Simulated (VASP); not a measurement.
# NiO (Fm-3m) in VASP: a series of runs, part 2 of 2

VASP 6.6.1. The steps go on from the part before.

### 3 Single point, PBE (volume scaled by 1.020)

The input, INCAR:

```
PREC     = Accurate       # precision mode
ENCUT    = 520            # plane-wave cutoff, eV
EDIFF    = 1E-6           # SCF threshold, eV
ISMEAR   = 0              # smearing method
SIGMA    = 0.05           # smearing width, eV
LREAL    = F              # projectors in reciprocal space
LASPH    = T              # aspherical terms in the spheres
NELM     = 80             # most SCF steps
ALGO     = Normal         # electronic algorithm
ISIF     = 2              # what is computed and relaxed
LWAVE    = F              # write WAVECAR
LCHARG   = F              # write CHGCAR
GGA      = PE             # functional
NBANDS   = 15             # bands
```

The input, KPOINTS:

```
regular mesh
0
Gamma
  14 14 14
```

The input, POSCAR:

```
NiO
1.0
    0.0000000000      2.0934029142      2.0934029142
    2.0934029142      0.0000000000      2.0934029142
    2.0934029142      2.0934029142      0.0000000000
Ni O
1 1
Direct
    0.0000000000      0.0000000000      0.0000000000
    0.5000000000      0.5000000000      0.5000000000
```

Potentials or basis: VASP PAW PBE potentials, release 64 (Ni, O).

Run with:

```bash
cat potpaw_PBE.64/Ni/POTCAR potpaw_PBE.64/O/POTCAR > POTCAR
mpirun -np 1 vasp_std > vasp.out
```

OUTCAR:

```text
PREC = Accurate
   ENCUT = 520
   EDIFF = 1E-6
   ISMEAR = 0
   LREAL = F
   LASPH = T
   NELM = 80
   ISIF = 2
   GGA = PE

 ion  position               nearest neighbor table
   1  0.000  0.000  0.000-   2 2.09   2 2.09   2 2.09   2 2.09   2 2.09   2 2.09
   2  0.500  0.500  0.500-   1 2.09   1 2.09   1 2.09   1 2.09   1 2.09   1 2.09

  LATTYP: Found a face centered cubic cell.
 ALAT       =     4.1868058284

  Lattice vectors:

 A1 = (   0.0000000000,   2.0934029142,   2.0934029142)
 A2 = (   2.0934029142,   0.0000000000,   2.0934029142)
 A3 = (   2.0934029142,   2.0934029142,   0.0000000000)

Analysis of symmetry for initial positions (statically):
=====================================================================
 Subroutine PRICEL returns:
 Original cell was already a primitive cell.

 Routine SETGRP: Setting up the symmetry group for a
 face centered cubic supercell.

 Subroutine GETGRP returns: Found 48 space group operations
 (whereof 48 operations were pure point group operations)
 out of a pool of 48 trial point group operations.

The static configuration has the point symmetry O_h .

[... 174 lines left out ...]
      5       5.9218      2.00000
      6       5.9218      2.00000
      7       5.9218      2.00000
      8       6.2397      2.00000
      9       6.2397      2.00000
     10       9.3630      0.00000
     11      25.5901      0.00000
     12      26.8119      0.00000
     13      26.8119      0.00000
     14      26.8119      0.00000
[... 401 lines left out ...]
      2       1.5307      2.00000
      3       3.2040      2.00000
      4       3.4499      2.00000
      5       5.8775      2.00000
      6       6.5179      2.00000
      7       6.7667      2.00000
      8       7.2568      2.00000
      9       7.9002      0.00000
     10      12.7842      0.00000
     11      20.3917      0.00000
     12      22.2909      0.00000
     13      24.1147      0.00000
     14      26.4612      0.00000
     15      32.0551      0.00000

 [... further k-points ...]

------------------------ aborting loop because EDIFF is reached ----------------------------------------

  FORCE on cell =-STRESS in cart. coord.  units (eV):
  Direction    XX          YY          ZZ          XY          YZ          ZX
  --------------------------------------------------------------------------------------
  -------------------------------------------------------------------------------------
  Total       -0.4210505     -0.4210505     -0.4210505      0.0000000     -0.0000000      0.0000000
  in kB      -36.7668414    -36.7668414    -36.7668414      0.0000000     -0.0000000      0.0000000
  external PRESSURE =     -36.7668414 kB  Pullay stress =       0.0000000 kB

 VOLUME and BASIS-vectors are now :
 -----------------------------------------------------------------------------
  energy-cutoff  :      520.00
  volume of cell :       18.35
      direct lattice vectors                 reciprocal lattice vectors
     0.000000000  2.093402914  2.093402914    -0.238845564  0.238845564  0.238845564
     2.093402914  0.000000000  2.093402914     0.238845564 -0.238845564  0.238845564
     2.093402914  2.093402914  0.000000000     0.238845564  0.238845564 -0.238845564

 POSITION                                       TOTAL-FORCE (eV/Angst)
 -----------------------------------------------------------------------------------
      0.00000      0.00000      0.00000         0.000000      0.000000      0.000000
      2.09340      2.09340      2.09340        -0.000000     -0.000000     -0.000000
 -----------------------------------------------------------------------------------
    total drift:                                0.000000     -0.000000     -0.000000

  FREE ENERGIE OF THE ION-ELECTRON SYSTEM (eV)
  ---------------------------------------------------
  free  energy   TOTEN  =       -11.3763658923 eV

  energy  without entropy=      -11.3732257617  energy(sigma->0) =      -11.37479583
```

Run time: 16 s. Hardware: 1 thread of Intel Xeon Platinum 8488C (Sapphire Rapids), shared host; peak memory 0.15 GiB.

What came out:

```yaml
Free_energy: -11.3764 eV
Pressure: -3.7 GPa
Band_gap_on_the_k_mesh: zero (band 8 reaches 9.03 eV, above the bottom of band 9 at 6.24 eV)
```

Levels at points of the mesh, in eV from the Fermi level:
| k point | band 5 | band 6 | band 7 | band 8 | band 9 | band 10 | band 11 | band 12 |
| --- | --- | --- | --- | --- | --- | --- | --- | --- |
| (0.00, 0.00, 0.00) | -1.79 | -1.79 | -1.79 | -1.48 | -1.48 | 1.65 | 17.87 | 19.10 |
| (0.50, 0.00, 0.00) | -0.98 | -0.98 | -0.62 | 1.31 | 1.31 | 5.70 | 10.04 | 14.21 |
| (0.50, 0.50, 0.00) | -2.75 | -1.09 | -0.72 | -0.72 | -0.59 | 6.43 | 10.55 | 12.49 |

Caveat: the run has no spin polarisation; semilocal functionals often make such compounds metallic where correlation or magnetic order opens a gap, which also shifts bond lengths. Spin polarisation is off, so any magnetic state and its effect on volume and gap are missing.

### 4 Single point, PBE (volume scaled by 1.040)

The input, INCAR:

```
SYSTEM = NiO
ALGO = Normal ; EDIFF = 1E-7
ENCUT = 520 ; GGA = PE
ISIF = 2 ; ISMEAR = 0
LASPH = .True. ; LCHARG = .False.
LREAL = .False. ; LWAVE = .False.
NBANDS = 15 ; NELM = 100
PREC = Accurate ; SIGMA = 0.05
```

The input, KPOINTS:

```
k-points
0
Gamma
  14 14 14
  0 0 0
```

The input, POSCAR:

```
NiO
1.0
    0.0000000000      2.1069968205      2.1069968205
    2.1069968205      0.0000000000      2.1069968205
    2.1069968205      2.1069968205      0.0000000000
Ni O
1 1
Direct
    0.0000000000      0.0000000000      0.0000000000
    0.5000000000      0.5000000000      0.5000000000
```

Run with:

```bash
cat potpaw_PBE.64/Ni/POTCAR potpaw_PBE.64/O/POTCAR > POTCAR
mpirun -np 1 vasp_std > vasp.out
```

Wall time 16 s (1 thread of Intel Xeon Platinum 8488C (Sapphire Rapids), shared host); peak memory 0.16 GiB.

Results (log left out):

- Free energy: -11.3643 eV
- Pressure: -7.3 GPa
- Band gap on the k mesh: zero (band 8 reaches 8.71 eV, above the bottom of band 9 at 6.00 eV)

Levels at points of the mesh, in eV from the Fermi level:
| k point | band 5 | band 6 | band 7 | band 8 | band 9 | band 10 | band 11 | band 12 |
| --- | --- | --- | --- | --- | --- | --- | --- | --- |
| (0.00, 0.00, 0.00) | -1.73 | -1.73 | -1.73 | -1.43 | -1.43 | 1.55 | 17.82 | 18.96 |
| (0.50, 0.00, 0.00) | -0.95 | -0.95 | -0.60 | 1.28 | 1.28 | 5.67 | 9.87 | 14.10 |
| (0.50, 0.50, 0.00) | -2.65 | -1.06 | -0.70 | -0.70 | -0.59 | 6.33 | 10.44 | 12.42 |

Caveat: the run has no spin polarisation; semilocal functionals often make such compounds metallic where correlation or magnetic order opens a gap, which also shifts bond lengths. Spin polarisation is off, so any magnetic state and its effect on volume and gap are missing.

### 5 Overview

```tsv
cell	gap on the mesh (eV)	pressure (GPa)
a = 2.941 Å, angles 60.0°, 2 atoms	none	0.2
a = 2.961 Å, angles 60.0°, 2 atoms	none	-3.7
a = 2.980 Å, angles 60.0°, 2 atoms	none	-7.3
```

Alike in all rows: task single point; level PBE; potentials or basis VASP PAW PBE potentials, release 64 (Ni, O); no spin polarisation; k mesh 14 × 14 × 14; cutoff (eV) 520; smearing gaussian 0.05 eV.

Caveats: the run has no spin polarisation; semilocal functionals often make such compounds metallic where correlation or magnetic order opens a gap, which also shifts bond lengths.

Total energies depend on the potentials used, so only differences within one code and one set of settings carry meaning.

### 6 Against experiment

Step 2. Measured gap of NiO: 4.3 eV (quoted in “Local correlations, non-local screening, multiplets, and band formation in NiO”, 2012, arxiv:1210.6675). This calculation gives 0.00 eV (-4.30 eV). So large a miss can be the level of theory's own, or it may mean another phase, state or a wrong row. The value is that of PBE on a finite k mesh, which can miss the band edges, without temperature or zero-point motion. Semilocal functionals fall short of measured gaps as a rule.
